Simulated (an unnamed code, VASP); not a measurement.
Two plane-wave programs on AlN

```xyz
72
Lattice="9.3360 0.0000 0.0000 0.0000 9.9640 0.0000 0.0000 0.0000 21.7885" Properties=species:S:1:pos:R:3 pbc="T T T"
Al    1.5560    0.0000    2.5000
Al    0.0000    2.4910    3.3984
Al   -0.0001    0.0475    5.2154
Al    1.5560    2.5467    6.0613
Al    1.5561    0.0156    7.9641
Al    0.0000    2.6622    8.5316
Al    1.5560    4.9820    2.5000
Al    0.0000    7.4730    3.3984
Al    0.0000    5.0294    5.2154
Al    1.5560    7.5286    6.0614
Al    1.5558    4.9977    7.9643
Al   -0.0001    7.6449    8.5319
Al    4.6680    0.0000    2.5000
Al    3.1120    2.4910    3.3984
Al    3.1119    0.0475    5.2154
Al    4.6680    2.5466    6.0613
Al    4.6680    0.0156    7.9642
Al    3.1119    2.6627    8.5315
Al    4.6680    4.9820    2.5000
Al    3.1120    7.4730    3.3984
Al    3.1120    5.0295    5.2154
Al    4.6680    7.5288    6.0613
Al    4.6679    4.9977    7.9642
Al    3.1120    7.6446    8.5317
Al    7.7800    0.0000    2.5000
Al    6.2240    2.4910    3.3984
Al    6.2240    0.0474    5.2154
Al    7.7800    2.5468    6.0613
Al    7.7799    0.0157    7.9642
Al    6.2240    2.6627    8.5316
Al    7.7800    4.9820    2.5000
Al    6.2240    7.4730    3.3984
Al    6.2239    5.0295    5.2154
Al    7.7800    7.5286    6.0613
Al    7.7801    4.9977    7.9643
Al    6.2239    7.6445    8.5318
N     1.5560    1.8782    2.5000
N     0.0000    4.3692    3.3984
N     0.0000    1.9401    5.2333
N     1.5560    4.4389    6.0757
N     1.5561    1.9165    7.9081
N    -0.0001    4.4198    8.7381
N     1.5560    6.8602    2.5000
N     0.0000    9.3512    3.3984
N     0.0000    6.9221    5.2333
N     1.5559    9.4208    6.0756
N     1.5559    6.8986    7.9084
N     0.0000    9.4026    8.7381
N     4.6680    1.8782    2.5000
N     3.1120    4.3692    3.3984
N     3.1120    1.9401    5.2333
N     4.6680    4.4388    6.0756
N     4.6680    1.9166    7.9082
N     3.1119    4.4203    8.7381
N     4.6680    6.8602    2.5000
N     3.1120    9.3512    3.3984
N     3.1120    6.9221    5.2333
N     4.6680    9.4209    6.0756
N     4.6679    6.8986    7.9082
N     3.1120    9.4022    8.7381
N     7.7800    1.8782    2.5000
N     6.2240    4.3692    3.3984
N     6.2240    1.9401    5.2333
N     7.7800    4.4389    6.0757
N     7.7799    1.9166    7.9081
N     6.2240    4.4203    8.7380
N     7.7800    6.8602    2.5000
N     6.2240    9.3512    3.3984
N     6.2240    6.9221    5.2333
N     7.7799    9.4207    6.0756
N     7.7800    6.8987    7.9083
N     6.2239    9.4021    8.7381
```

Alike in both runs: task single point; functional PBE; dispersion D4; k mesh 1 × 1 × 1; occupations gaussian, width 0.03 eV; no spin polarisation.

|  | VASP | unnamed code |
| --- | --- | --- |
| version | VASP 6.6.1 | unnamed code |
| potentials or method | VASP PAW PBE potentials, release 64 (Al, N) | scalar-relativistic, plane waves, PAW |
| plane-wave cutoff (eV) | 520 | 420 |
| valence electrons in the cell | 288 | 288 |

```csv
,VASP,unnamed code,unnamed code less VASP
rms of the force components (eV/Å),0.592,0.592,+0.0003
```

The unnamed code's warnings: near symmetry operation missed by atoms, structure snapped to symmetry.

Run times:

- unnamed code: 6 s of wall time on 1 NVIDIA H100 GPU, with 4 threads of an AMD EPYC 7R13 (Zen 3).

Each run was timed once on a shared host, so it is rough. A time includes anything else that the run computed. The unnamed code was a development build. These times show the scale of the cost.
